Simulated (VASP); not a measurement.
Crystal: FeO.

```xyz
2
Lattice="0.0000 2.1977 2.1977 2.1977 0.0000 2.1977 2.1977 2.1977 0.0000" Properties=species:S:1:pos:R:3 pbc="T T T"
Fe    0.0000    0.0000    0.0000
O     2.1977    2.1977    2.1977
```

Base run:

| Item | Value |
| --- | --- |
| Program | VASP 6.6.1 |
| Functional | revPBE |
| Potentials or basis | VASP PAW PBE potentials, release 64 (Fe, O) |
| Cutoff | 520 eV |
| k mesh | 11 × 11 × 11 |
| Occupations | fermi-dirac, width 0.05 eV |
| Spin | collinear spin, ferromagnetic start |
| Starting moments | [3.0, 0.0] μB |

Its results: band gap on the k mesh zero (filled and empty bands overlap); pressure -5.9 GPa; net moment 4.00 μB per cell; site moments Fe +3.63; O +0.29 μB.

**Question.** The run is repeated on the same cell with these changes: functional from revPBE to PBEsol; dispersion from none to D4. What comes out?

**Answer.** Band gap on the k mesh zero (filled and empty bands overlap); pressure -19.3 GPa; net moment 4.00 μB per cell; site moments Fe +3.62; O +0.29 μB.

Several settings changed at once.

Caveats: the cell stands under tension; the PAW data sets were made with another functional, which shifts forces and pressure a little; a cell with one magnetic atom can't hold antiferromagnetic order, which such compounds often take; semilocal functionals often make such compounds metallic where correlation or magnetic order opens a gap, which also shifts bond lengths.

Wall time of the runs with 2 atoms in the input: PBEsol+D4 single point, 63 s; revPBE single point, 66 s. They ran on one MPI rank of Intel Xeon 8259CL. Launch command: `mpirun -np 1 vasp_std > vasp.out`. The times give a sense of scale, and aren't a controlled comparison. The hosts were shared with other jobs.
